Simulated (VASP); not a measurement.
# HgTe (Cmcm) in VASP: a series of runs

HgTe is run at these levels: PBEsol; tasks: single point.

Program: VASP 6.6.1. These are calculated values, not measurements. Logs are shortened: lines on timing, memory, paths and dates and some standing lists are left out, and cuts for length are marked.

## Step 1: The cell of the first run

The typed cell holds 4 atoms: a = 4.136 Å, b = 4.136 Å, c = 6.309 Å, α = 90.00°, β = 90.00°, γ = 90.01°.

## Step 2: Single point, PBEsol (strain -0.025 along x and y, +0.050 along z)

INCAR reads:

```
PREC     = Accurate       # precision mode
ENCUT    = 520            # plane-wave cutoff, eV
EDIFF    = 1E-7           # SCF threshold, eV
ISMEAR   = 0              # smearing method
SIGMA    = 0.15           # smearing width, eV
LREAL    = F              # projectors in reciprocal space
LASPH    = T              # aspherical terms in the spheres
NELM     = 80             # most SCF steps
ALGO     = Normal         # electronic algorithm
ISIF     = 2              # what is computed and relaxed
LWAVE    = F              # write WAVECAR
LCHARG   = F              # write CHGCAR
GGA      = PS             # functional
NBANDS   = 26             # bands
```

KPOINTS reads:

```
regular mesh
0
Gamma
  12 12 8
```

POSCAR reads:

```
HgTe
1.0
    2.9245567439     -2.9251319001      0.0000000000
    2.9245567439      2.9251319001      0.0000000000
    0.0000000000      0.0000000000      6.3091036484
Hg Te
2 2
Direct
    0.2498182349      0.7501817651      0.7500000000
    0.7501817651      0.2498182349      0.2500000000
    0.7498667075      0.2501332925      0.7500000000
    0.2501332925      0.7498667075      0.2500000000
```

Potentials or basis: VASP PAW PBE potentials, release 64 (Hg, Te).

The run is started by

```
> cat potpaw_PBE.64/Hg/POTCAR potpaw_PBE.64/Te/POTCAR > POTCAR
> mpirun -np 1 vasp_std > vasp.out
```

OUTCAR:

```text
PREC = Accurate
   ENCUT = 520
   EDIFF = 1E-7
   ISMEAR = 0
   LREAL = F
   LASPH = T
   NELM = 80
   ISIF = 2
   GGA = PS

 ion  position               nearest neighbor table
   1  0.250  0.750  0.750-   3 2.92   3 2.92   3 2.92   3 2.93   4 3.15   4 3.15
   2  0.750  0.250  0.250-   4 2.92   4 2.92   4 2.92   4 2.93   3 3.15   3 3.15
   3  0.750  0.250  0.750-   1 2.92   1 2.92   1 2.92   1 2.93   2 3.15   2 3.15
   4  0.250  0.750  0.250-   2 2.92   2 2.92   2 2.92   2 2.93   1 3.15   1 3.15

  LATTYP: Found a base centered orthorhombic cell.
 ALAT       =     5.8491134878
 B/A-ratio  =     1.0001966644
 C/A-ratio  =     1.0786427142

  Lattice vectors:

 A1 = (   2.9245567439,  -2.9251319001,   0.0000000000)
 A2 = (   2.9245567439,   2.9251319001,   0.0000000000)
 A3 = (   0.0000000000,   0.0000000000,   6.3091036484)

Analysis of symmetry for initial positions (statically):
=====================================================================
 Subroutine PRICEL returns:
 Original cell was already a primitive cell.

 Routine SETGRP: Setting up the symmetry group for a
 base centered orthorhombic supercell.

 Subroutine GETGRP returns: Found  8 space group operations
 (whereof  4 operations were pure point group operations)
 out of a pool of  8 trial point group operations.

The static configuration has the point symmetry C_2h.
 The point group associated with its full space group is D_2h.

Analysis of symmetry for dynamics (positions and initial velocities):
=====================================================================
 Subroutine PRICEL returns:
 Original cell was already a primitive cell.

 Routine SETGRP: Setting up the symmetry group for a
 base centered orthorhombic supercell.

 Subroutine GETGRP returns: Found  8 space group operations
 (whereof  4 operations were pure point group operations)
 out of a pool of  8 trial point group operations.

The dynamic configuration has the point symmetry C_2h.
 The point group associated with its full space group is D_2h.

 Subroutine INISYM returns: Found  8 space group operations
 (whereof  4 operations are pure point group operations),
 and found     1 'primitive' translations

----------------------------------------------------------------------------------------

                                     Primitive cell

  volume of cell :     107.9452

  direct lattice vectors                    reciprocal lattice vectors
     2.924556744 -2.925131900  0.000000000     0.170966079 -0.170932463  0.000000000
     2.924556744  2.925131900  0.000000000     0.170966079  0.170932463  0.000000000
     0.000000000  0.000000000  6.309103648     0.000000000  0.000000000  0.158501121

  length of vectors
     4.136354528  4.136354528  6.309103648     0.241758779  0.241758779  0.158501121

  position of ions in fractional coordinates (direct lattice)
     0.249818235  0.750181765  0.750000000
     0.750181765  0.249818235  0.250000000
     0.749866707  0.250133293  0.750000000
     0.250133293  0.749866707  0.250000000

  ion indices of the primitive-cell ions
   primitive index   ion index
                 1           1
                 2           2
                 3           3
                 4           4

----------------------------------------------------------------------------------------

 KPOINTS: regular mesh

Automatic generation of k-mesh.
 Grid dimensions read from file:
 generate k-points for:   12   12    8

 Generating k-lattice:

  Cartesian coordinates                     Fractional coordinates (reciprocal lattice)
     0.014247173 -0.014244372  0.000000000     0.083333333 -0.000000000  0.000000000
     0.014247173  0.014244372  0.000000000    -0.000000000  0.083333333  0.000000000
     0.000000000  0.000000000  0.019812640     0.000000000  0.000000000  0.125000000

  Length of vectors
     0.020146565  0.020146565  0.019812640

  Shift w.r.t. Gamma in fractional coordinates (k-lattice)
     0.000000000  0.000000000  0.000000000

 Subroutine IBZKPT returns following result:
 ===========================================

 Found    215 irreducible k-points:

 Following reciprocal coordinates:
            Coordinates               Weight
  0.000000  0.000000  0.000000      1.000000
  0.083333  0.000000  0.000000      4.000000
  0.166667  0.000000  0.000000      4.000000
  0.250000  0.000000  0.000000      4.000000
  0.333333  0.000000  0.000000      4.000000
  0.416667  0.000000  0.000000      4.000000
[... 16 lines left out ...]
  0.500000  0.166667  0.000000      4.000000
 -0.416667  0.166667  0.000000      4.000000
 [... further k-points ...]
   k-points           NKPTS =    215   k-points in BZ     NKDIM =    215   number of bands    NBANDS=     26
   number of dos      NEDOS =    301   number of ions     NIONS =      4
   total plane-waves  NPLWV =  49152
   dimension x,y,z NGX =    32 NGY =   32 NGZ =   48
   dimension x,y,z NGXF=    64 NGYF=   64 NGZF=   96
   ions per type =               2   2
   NGX,Y,Z   is equivalent  to a cutoff of  12.86, 12.86, 12.65 a.u.
   NGXF,Y,Z  is equivalent  to a cutoff of  25.72, 25.72, 25.30 a.u.
 SYSTEM =  unknown system
   PREC   = accura    normal or accurate (medium, high low for compatibility)
   ISTART =      0    job   : 0-new  1-cont  2-samecut
   ICHARG =      2    charge: 1-file 2-atom 10-const
   ISPIN  =      1    spin polarized calculation?
   LNONCOLLINEAR =      F non collinear calculations
   LSORBIT =      F    spin-orbit coupling
   LASPH  =      T    aspherical Exc in radial PAW
   ENCUT  =  520.0 eV  38.22 Ry    6.18 a.u.   7.69  7.69 11.73*2*pi/ulx,y,z
   NELM   =     80;   NELMIN=  2; NELMDL= -5     # of ELM steps
   EDIFF  = 0.1E-06   stopping-criterion for ELM
   LREAL  =      F    real-space projection
   EDIFFG = 0.1E-05   stopping-criterion for IOM
   NSW    =      0    number of steps for IOM
   IBRION =     -1    ionic relax: 0-MD 1-quasi-New 2-CG
   NFREE  =      0    steps in history (QN), initial steepest desc. (CG)
   ISIF   =      2    stress and relaxation
   ISYM   =      2    0-nonsym 1-usesym 2-fastsym
   POTIM  = 0.5000    time-step for ionic-motion
   TEBEG  =    0.0;   TEEND  =   0.0 temperature during run
   PSTRESS=    0.0 pullay stress
   NELECT =      36.0000    total number of electrons
   NUPDOWN=      -1.0000    fix difference up-down
   EMIN   =  10.00;   EMAX   =-10.00  energy-range for DOS
   EFERMI =   0.00;   METHOD = LEGACY
   ISMEAR =     0;   SIGMA  =   0.15  broadening in eV -4-tet -1-fermi 0-gaus
   EFERMI_NEDOS =   21; number of points for ismear=-14 and -15
   IALGO  =     38    algorithm
   IMIX   =      4    mixing-type and parameters
     AMIX     =   0.40;   BMIX     =  1.00
     AMIX_MAG =   1.60;   BMIX_MAG =  1.00
  volume/ion in A,a.u.               =      26.99       182.11
  Fermi-wavevector in a.u.,A,eV,Ry     =   1.135293  2.145393 17.536414  1.288890
  Thomas-Fermi vector in A             =   2.271998
   LORBIT       =      0    0 simple, 1 ext, 2 COOP (PROOUT), +10 PAW based schemes
   GGA     = PS    functional components
   LHFCALC =     F    Hartree Fock is set to
   AEXX    =    0.0000 exact exchange contribution
   IVDW    =     0    specifies the selected vdW correction
   LEPSILON=     F    determine dielectric tensor
   LRPA    =     F    only Hartree local field effects (RPA)
 non-spin polarized calculation
 Gauss-broadening in eV      SIGMA  =   0.15
  energy-cutoff  :      520.00
  volume of cell :      107.95
 maximum number of plane-waves:      2944
   NGX = 15   NGY = 15   NGZ = 23

 number of electron      35.9999994 magnetization

 Free energy of the ion-electron system (eV)
  ---------------------------------------------------
  ext. energy  EPLUGINS =         0.00000000
  ---------------------------------------------------
  free energy    TOTEN  =        -8.35052342 eV

  energy without entropy =       -8.32293048  energy(sigma->0) =       -8.33672695

 E-fermi :   4.7771     XC(G=0): -10.2739

 val. band max:        4.7532349347   @ k =   0.5000   0.0833   0.5000
 cond. band min:       4.7845734687   @ k =   0.5000   0.0833   0.2500
 fundamental gap:      0.0313385340
 Fermi energy:         4.7770924376

 k-point     1 :       0.0000    0.0000    0.0000
  band No.  band energies     occupation
      1      -7.6605      2.00000
      2      -6.6727      2.00000
      3      -2.2957      2.00000
      4      -2.1700      2.00000
      5      -2.1648      2.00000
      6      -2.0918      2.00000
[... 18 lines left out ...]
     25      12.5820      0.00000
     26      12.8508      0.00000

 k-point     2 :       0.0833    0.0000    0.0000
  band No.  band energies     occupation
      1      -7.6103      2.00000
      2      -6.6378      2.00000
      3      -2.2905      2.00000
      4      -2.2034      2.00000
      5      -2.1604      2.00000
      6      -2.1331      2.00000
[... 18 lines left out ...]
     25      12.6143      0.00000
     26      12.8087      0.00000

 k-point     3 :       0.1667    0.0000    0.0000
  band No.  band energies     occupation
      1      -7.4633      2.00000
      2      -6.5406      2.00000
      3      -2.2909      2.00000
      4      -2.2855      2.00000
      5      -2.2393      2.00000
      6      -2.1719      2.00000
[... 18 lines left out ...]
     25      12.4738      0.00000
     26      12.7131      0.00000

 k-point     4 :       0.2500    0.0000    0.0000
  band No.  band energies     occupation
      1      -7.2312      2.00000
      2      -6.4071      2.00000
      3      -2.4032      2.00000
      4      -2.3712      2.00000
      5      -2.3195      2.00000
      6      -2.2521      2.00000
[... 18 lines left out ...]
     25      12.1527      0.00000
     26      12.6158      0.00000
[... 496 lines left out ...]
      1      -6.5955      2.00000
      2      -6.2889      2.00000
      3      -2.5899      2.00000
      4      -2.5282      2.00000
      5      -2.3074      2.00000
      6      -2.2781      2.00000
[... 18 lines left out ...]
     25      12.0425      0.00000
     26      12.3769      0.00000

 k-point    23 :       0.5000    0.1667    0.0000
  band No.  band energies     occupation
      1      -6.3953      2.00000
      2      -6.3946      2.00000
      3      -2.5057      2.00000
      4      -2.5051      2.00000
      5      -2.3876      2.00000
      6      -2.3871      2.00000
[... 18 lines left out ...]
     25      12.2996      0.00000
     26      12.3023      0.00000

 k-point    24 :      -0.4167    0.1667    0.0000
  band No.  band energies     occupation
      1      -6.5960      2.00000
      2      -6.2890      2.00000
      3      -2.5887      2.00000
      4      -2.5271      2.00000
      5      -2.3076      2.00000
      6      -2.2786      2.00000
[... 18 lines left out ...]
     25      12.0431      0.00000
     26      12.3826      0.00000

 [... further k-points ...]

------------------------ aborting loop because EDIFF is reached ----------------------------------------

  FORCE on cell =-STRESS in cart. coord.  units (eV):
  Direction    XX          YY          ZZ          XY          YZ          ZX
  --------------------------------------------------------------------------------------
  -------------------------------------------------------------------------------------
  Total        1.5723586      1.5576640     -0.8520156      0.0000000     -0.0000000      0.0000000
  in kB       23.3377515     23.1196469    -12.6460520      0.0000000     -0.0000000      0.0000000
  external PRESSURE =      11.2704488 kB  Pullay stress =       0.0000000 kB

 VOLUME and BASIS-vectors are now :
 -----------------------------------------------------------------------------
  energy-cutoff  :      520.00
  volume of cell :      107.95
      direct lattice vectors                 reciprocal lattice vectors
     2.924556744 -2.925131900  0.000000000     0.170966079 -0.170932463  0.000000000
     2.924556744  2.925131900  0.000000000     0.170966079  0.170932463  0.000000000
     0.000000000  0.000000000  6.309103648     0.000000000  0.000000000  0.158501121

 POSITION                                       TOTAL-FORCE (eV/Angst)
 -----------------------------------------------------------------------------------
      2.92456      1.46363      4.73183         0.000000     -0.001062      0.000000
      2.92456     -1.46363      1.57728         0.000000      0.001062     -0.000000
      2.92456     -1.46179      4.73183         0.000000      0.000120      0.000000
      2.92456      1.46179      1.57728         0.000000     -0.000120      0.000000
 -----------------------------------------------------------------------------------
    total drift:                                0.000000      0.000000     -0.000000

  FREE ENERGIE OF THE ION-ELECTRON SYSTEM (eV)
  ---------------------------------------------------
  free  energy   TOTEN  =        -8.3505234215 eV

  energy  without entropy=       -8.3229304782  energy(sigma->0) =       -8.33672695
```

Wall time 5.6 min (1 thread of Intel Xeon Platinum 8488C (Sapphire Rapids), shared host); peak memory 0.61 GiB.

What came out:

```yaml
Free_energy: -8.3505 eV
Pressure: 1.1 GPa
Band_gap_on_the_k_mesh: zero (bands 18 and 19 overlap by 2.78 eV)
```

Caveat: the cell differs from its parent crystal (strain -0.025 along x and y, +0.050 along z); the PAW data sets were made with another functional, which shifts forces and pressure a little; spin-orbit coupling is left out, which moves the levels of the heavy elements.

## Step 3: Single point, PBEsol (strain +0.025 along x and y, -0.050 along z)

INCAR reads:

```
SYSTEM = HgTe
  PREC = Accurate
  ENCUT = 520
  EDIFF = 1E-7
  ISMEAR = 0
  SIGMA = 0.15
  LREAL = .FALSE.
  LASPH = .TRUE.
  NELM = 60
  ALGO = Normal
  ISIF = 2
  LWAVE = .FALSE.
  LCHARG = .FALSE.
  GGA = PS
  NBANDS = 26
```

KPOINTS reads:

```
Automatic mesh
0
G
  12 12 8
  0 0 0
```

POSCAR reads:

```
HgTe
1.0
    3.0745340129     -3.0751386643      0.0000000000
    3.0745340129      3.0751386643      0.0000000000
    0.0000000000      0.0000000000      5.7082366342
Hg Te
2 2
Direct
    0.2498182349      0.7501817651      0.7500000000
    0.7501817651      0.2498182349      0.2500000000
    0.7498667075      0.2501332925      0.7500000000
    0.2501332925      0.7498667075      0.2500000000
```

Potentials or basis: VASP PAW PBE potentials, release 64 (Hg, Te).

The run is started by

```
> cat potpaw_PBE.64/Hg/POTCAR potpaw_PBE.64/Te/POTCAR > POTCAR
> mpirun -np 1 vasp_std > vasp.out
```

OUTCAR:

```text
SYSTEM = HgTe
   PREC = Accurate
   ENCUT = 520
   EDIFF = 1E-7
   ISMEAR = 0
   LREAL = .FALSE.
   LASPH = .TRUE.
   NELM = 60
   ISIF = 2
   GGA = PS

 ion  position               nearest neighbor table
   1  0.250  0.750  0.750-   4 2.85   4 2.85   3 3.07   3 3.07   3 3.07   3 3.08
   2  0.750  0.250  0.250-   3 2.85   3 2.85   4 3.07   4 3.07   4 3.07   4 3.08
   3  0.750  0.250  0.750-   2 2.85   2 2.85   1 3.07   1 3.07   1 3.07   1 3.08
   4  0.250  0.750  0.250-   1 2.85   1 2.85   2 3.07   2 3.07   2 3.07   2 3.08

  LATTYP: Found a base centered orthorhombic cell.
 ALAT       =     6.1490680258
[... 898 lines left out ...]
  --------------------------------------------------------------------------------------
  -------------------------------------------------------------------------------------
  Total       -0.5460745     -0.5499904      3.5571006      0.0000000      0.0000000      0.0000000
  in kB       -8.1056256     -8.1637501     52.7996154      0.0000000      0.0000000      0.0000000
  external PRESSURE =      12.1767466 kB  Pullay stress =       0.0000000 kB

 VOLUME and BASIS-vectors are now :
 -----------------------------------------------------------------------------
  energy-cutoff  :      520.00
  volume of cell :      107.94
      direct lattice vectors                 reciprocal lattice vectors
     3.074534013 -3.075138664  0.000000000     0.162626270 -0.162594294  0.000000000
     3.074534013  3.075138664  0.000000000     0.162626270  0.162594294  0.000000000
     0.000000000  0.000000000  5.708236634     0.000000000  0.000000000  0.175185449

 POSITION                                       TOTAL-FORCE (eV/Angst)
 -----------------------------------------------------------------------------------
      3.07453      1.53869      4.28118         0.000000      0.000149      0.000000
      3.07453     -1.53869      1.42706         0.000000     -0.000149      0.000000
      3.07453     -1.53675      4.28118         0.000000      0.000023     -0.000000
      3.07453      1.53675      1.42706         0.000000     -0.000023     -0.000000
 -----------------------------------------------------------------------------------
    total drift:                                0.000000      0.000000     -0.000000

  FREE ENERGIE OF THE ION-ELECTRON SYSTEM (eV)
  ---------------------------------------------------
  free  energy   TOTEN  =        -8.3235716092 eV

  energy  without entropy=       -8.2998039284  energy(sigma->0) =       -8.31168777
```

It took 4.9 min on 1 thread of Intel Xeon Platinum 8488C (Sapphire Rapids), shared host; peak memory 0.6 GiB.

What came out:

| Item | Value |
| --- | --- |
| Free energy | -8.3236 eV |
| Pressure | 1.2 GPa |
| Band gap on the k mesh | zero (bands 18 and 19 overlap by 2.52 eV) |

Levels at points of the mesh, in eV from the Fermi level:
```tsv
k point	band 15	band 16	band 17	band 18	band 19	band 20	band 21	band 22
(0.00, 0.00, 0.00)	-2.67	-2.67	-1.18	-0.76	-0.59	-0.59	4.44	7.22
(0.50, 0.00, 0.00)	-2.87	-2.87	-0.29	-0.29	1.60	1.60	4.42	4.42
(0.50, 0.50, 0.00)	-2.78	-2.78	-2.66	-2.66	-2.00	-2.00	4.86	4.86
(0.00, 0.00, 0.50)	-1.56	-1.56	-1.56	-1.56	1.75	1.75	5.25	5.25
(0.50, 0.00, 0.50)	0.11	0.11	0.52	0.52	2.40	2.40	3.53	3.53
(0.50, 0.50, 0.50)	-3.31	-3.31	-3.31	-3.31	2.86	2.86	5.17	5.17
```

Caveat: the cell differs from its parent crystal (strain +0.025 along x and y, -0.050 along z); the stress differs along the axes, from -1 to 5 GPa; the PAW data sets were made with another functional, which shifts forces and pressure a little; spin-orbit coupling is left out, which moves the levels of the heavy elements.

[end of part 1 of 2]

The gap in the log of VASP goes by the Fermi energy; the results here count the filled bands.